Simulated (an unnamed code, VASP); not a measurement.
Given: the input of a run of VASP 6.6.1 on NiSb.

INCAR

```
SYSTEM = NiSb
PREC = Accurate
ENCUT = 520
EDIFF = 1E-6
ISMEAR = -1
SIGMA = 0.05
LREAL = .False.
LASPH = .True.
NELM = 150
ALGO = Fast
ISIF = 2
LWAVE = .False.
LCHARG = .False.
ISPIN = 2
MAGMOM = 0 0 1 -0.5
LORBIT = 11
LMAXMIX = 4
GGA = PS
NBANDS = 27
```

KPOINTS

```
regular mesh
0
Gamma
  8 8 5
  0 0 0
```

File POSCAR:

```
NiSb
1.0
    3.9280000000      0.0000000000      0.0000000000
   -1.9640000000      3.4017477861      0.0000000000
    0.0000000000      0.0000000000      5.1200000000
Sb Ni
2 2
Direct
    0.6666666667      0.3333333333      0.7500000000
    0.3333333333      0.6666666667      0.2500000000
    0.0000000000      0.0000000000      0.5000000000
    0.0000000000      0.0000000000      0.0000000000
```

Potentials or basis: VASP PAW PBE potentials, release 64 (Sb, Ni).

Run with:

```console
$ cat potpaw_PBE.64/Sb/POTCAR potpaw_PBE.64/Ni/POTCAR > POTCAR
$ mpirun -np 1 vasp_std > vasp.out
```

**Question.** Set up the same calculation for the unnamed code. Potentials there: unnamed-code PAW.

**Answer.** As run (the cutoff follows the program's own potentials):

input.yaml

```yaml
crystal:
  lattice:
    - [3.928, 0.0, 0.0]
    - [-1.964, 3.4017477861, 0.0]
    - [0.0, 0.0, 5.12]
  atoms:
    - { symbol: Sb, position: [0.6666666667, 0.3333333333, 0.75] }
    - { symbol: Sb, position: [0.3333333333, 0.6666666667, 0.25] }
    - { symbol: Ni, position: [0.0, 0.0, 0.5], spin: 1.0 }
    - { symbol: Ni, position: [0.0, 0.0, 0.0], spin: -0.5 }
hamiltonian:
  xc: pbesol
  pseudopotentials: { kind: paw }
magnetization:
  spin_polarized: true
kpoints:
  mp_grid: { grid: [8, 8, 5] }
scf:
  occupations: { method: fermi_dirac, width: 0.05 }
output:
  forces: true
  stress: true
  eigenvalues: true
```

Potentials or basis: unnamed-code PAW.

Launch:

```console
$ dft run input.yaml --threads 2 --pin off --max-ram 5632MiB --backend cpu --events-out ev --progress --plain --runs-dir out
```

Both were run:

|  | VASP | unnamed code | unnamed code less VASP |
| --- | --- | --- | --- |
| gap on the k mesh at the Fermi level (eV) | none | none | - |
| pressure (GPa) | -2.0 | -2.0 | -0.07 |
| traceless stress, the component that is largest in VASP (GPa) | -0.48 | -0.58 | -0.103 |
| net moment per atom (μB) | 0.00 | 0.00 | 0.000 |

VASP's potentials were made for PBE, not for PBEsol. A gap of «none» marks a metal or a gap that the smearing closes. With one functional, cell and mesh, what is left measures potentials, basis and numerics. VASP's potentials hold 30 valence electrons a cell and the unnamed code's 66, so a difference there can come from the potentials and not from the codes.

Spin-orbit coupling is off throughout.

Time and hardware:

- unnamed code: 41 s of wall time on 2 threads of an AMD EPYC 7R43 (Zen 3), started by `dft run input.yaml --threads 2 --pin off --max-ram 5632MiB --backend cpu --events-out ev --progress --plain --runs-dir out`.

Each run was timed once on a shared host, so it is rough. A run may also have computed things that aren't shown. The unnamed code was a development build.
